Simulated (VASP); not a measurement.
Input of a VASP 6.6.1 run:

The input INCAR:

```
  PREC = Accurate
  ENCUT = 600
  EDIFF = 1E-6
  ISMEAR = 0
  SIGMA = 0.02
  LREAL = F
  LASPH = T
  NELM = 120
  ALGO = Normal
  ISIF = 2
  LWAVE = F
  LCHARG = F
  GGA = PE
  NBANDS = 100
  GGA_COMPAT = F
  KPAR = 4
```

Contents of KPOINTS:

```
regular mesh
0
Gamma
  6 6 4
```

POSCAR

```
In8O11
1.0
   -2.8305030000     -4.7303330000     -0.0551140000
   -2.8336210000      1.6347240000      4.9108880000
   -5.6720400000      3.1037720000     -4.8592950000
In O
8 11
Direct
    0.5000159182      0.2105262736      0.1467601853
    0.0266912562      0.7189086938      0.6198126424
    0.4614225094      0.7694924245      0.3743275408
    0.0044828944      0.2907326874      0.8568648980
    0.5035957833      0.7876100147      0.8564126468
    0.9865209894      0.2630142491      0.3541051438
    0.5070393295      0.2151532002      0.6430382205
    0.9851659970      0.7123412900      0.1300224413
    0.3432939908      0.8490811395      0.1068439495
    0.8615069504      0.3572262437      0.5987848326
    0.8547294558      0.6463511124      0.8906004611
    0.3475302013      0.1607771780      0.4013210747
    0.3054166094      0.5010932898      0.7516362196
    0.7857039528      0.9863556548      0.2532780460
    0.6528925232      0.1487232975      0.9024409969
    0.1473300658      0.3579374811      0.1087741441
    0.6623880088      0.8598771385      0.6013123491
    0.7071390321      0.4993186068      0.2581349819
    0.2096259215      0.0033487642      0.7550666302
```

Potentials or basis: VASP PAW PBE potentials, release 64 (In_d, O).

The run is started by

```console
$ cat potpaw_PBE.64/In_d/POTCAR potpaw_PBE.64/O/POTCAR > POTCAR
$ mpirun -np 4 vasp_std > vasp.out
```

(1) What does it give for the largest force?

(2) Predict the band gap on the k mesh.

(3) What does it give for the pressure?

Answers

(1) 0.039 eV/Å.

(2) 0.64 eV (least direct gap 1.25 eV).

(3) 0.3 GPa.

Caveat: the cell differs from its parent crystal (atoms taken out); spin-orbit coupling is left out, which moves the levels of the heavy elements.

Time and hardware: the PBE single point behind this (19 atoms in its input) took 33 min of wall time on 4 MPI ranks of virtual AMD Turin. The host was shared with other jobs, which can slow a run.
